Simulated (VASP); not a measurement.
Crystal: C.

```
C
1.0
     2.52210    0.00000    0.00000
    -1.26105    2.18420    0.00000
     0.00000    0.00000    8.23710
C
8
Direct
  0.00000 0.00000 0.09375
  0.00000 0.00000 0.59375
  0.00000 0.00000 0.40625
  0.00000 0.00000 0.90625
  0.33333 0.66667 0.15625
  0.66667 0.33333 0.65625
  0.33333 0.66667 0.34375
  0.66667 0.33333 0.84375
```

- Program: VASP 6.6.1
- Task: relaxation of cell and atoms
- Functional: LDA
- Potentials or basis: VASP PAW LDA potentials, release 64 (C)
- Cutoff: 600 eV
- k mesh: 9 × 9 × 3
- Occupations: fermi-dirac, width 0.05 eV
- Spin: no spin polarisation

At the start: pressure -11.8 GPa; volume 5.67 Å³/atom.

Problem. Where does the relaxation end?

Solution. Over 6 steps the energy falls by 8.2 meV/atom and the volume is 5.52 Å³/atom (-2.7 %); space group P6_3/mmc (No. 194, to 0.1 Å) before and after.

The path:
| step | energy change (eV) | largest force (eV/Å) | pressure (GPa) | volume (Å³) |
| --- | --- | --- | --- | --- |
| 1 | 0.0000 | 0.3310 | -11.83 | 45.38 |
| 2 | 0.0494 | 0.5849 | 17.44 | 42.68 |
| 3 | -0.0655 | 0.0547 | -0.18 | 44.19 |
| 4 | -0.0655 | 0.0626 | 0.07 | 44.17 |
| 5 | -0.0654 | 0.0789 | 0.24 | 44.15 |
| 6 | -0.0657 | 0.0139 | 0.14 | 44.16 |

Final structure:
```
C
1.0
     2.49094    0.00000    0.00000
    -1.24547    2.15721    0.00000
     0.00000    0.00000    8.21793
C
8
Direct
  0.00000 0.00000 0.09292
  0.00000 0.00000 0.59292
  0.00000 0.00000 0.40708
  0.00000 0.00000 0.90708
  0.33333 0.66667 0.15555
  0.66667 0.33333 0.65555
  0.33333 0.66667 0.34445
  0.66667 0.33333 0.84445
```

The LDA cell relaxation behind this (8 atoms in its input) took 77 s (wall time) on one MPI rank of Intel Xeon 8481C. Command: `mpirun -np 1 vasp_std > vasp.out`. The host was shared with other jobs, which can slow a run.
